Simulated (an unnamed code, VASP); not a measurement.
**Two plane-wave programs on CuMo**

```xyz
4
Lattice="2.6753 -0.0053 -0.0011 -1.3422 2.3249 0.0006 -0.0037 0.0006 9.1332" Properties=species:S:1:pos:R:3 pbc="T T T"
Cu    1.3369    0.7746    2.2828
Cu    1.3366    0.7722    6.8493
Mo   -0.0047   -0.0012    4.5667
Mo    2.6696   -0.0065    9.1319
```

Change from the starting cell: cell x2, atoms moved at random (sigma 0.15 Å) and cell strained at random (1.5 %), then relaxed without symmetry.

Alike in both runs: functional PBE; k mesh 12 × 12 × 4; occupations gaussian, width 0.2 eV; no spin polarisation.

The unnamed code relaxed the structure, and its values are those at the end. VASP's run is a single point on that final structure, the one shown.

|  | VASP | unnamed code |
| --- | --- | --- |
| version | VASP 6.6.1 | unnamed code |
| potentials or method | VASP PAW PBE potentials, release 64 (Cu, Mo_sv) | scalar-relativistic, plane waves, PAW |
| plane-wave cutoff (eV) | 520 | 420 |
| valence electrons in the cell | 50 | 66 |

```tsv
	VASP	unnamed code	unnamed code less VASP
gap on the k mesh at the Fermi level (eV)	none	none	-
pressure (GPa)	0.6	0.0	-0.55
```

A gap of «none» marks a metal or a gap that the smearing closes. VASP's potentials hold 50 valence electrons a cell and the unnamed code's 66, so a difference there can come from the potentials and not from the codes.

Run times:

- unnamed code: 283 s of wall time on 1 thread of an Arm Neoverse V2, started by `dft run input.yaml --threads 1 --pin off --max-ram 2560MiB --backend cpu --events-out ev --progress --plain --runs-dir out`.

Each run was timed once on a host shared with other jobs, which can slow it. The unnamed code's time covers its whole relaxation, of 5 steps. The unnamed code was a development build. These times show the scale of the cost.
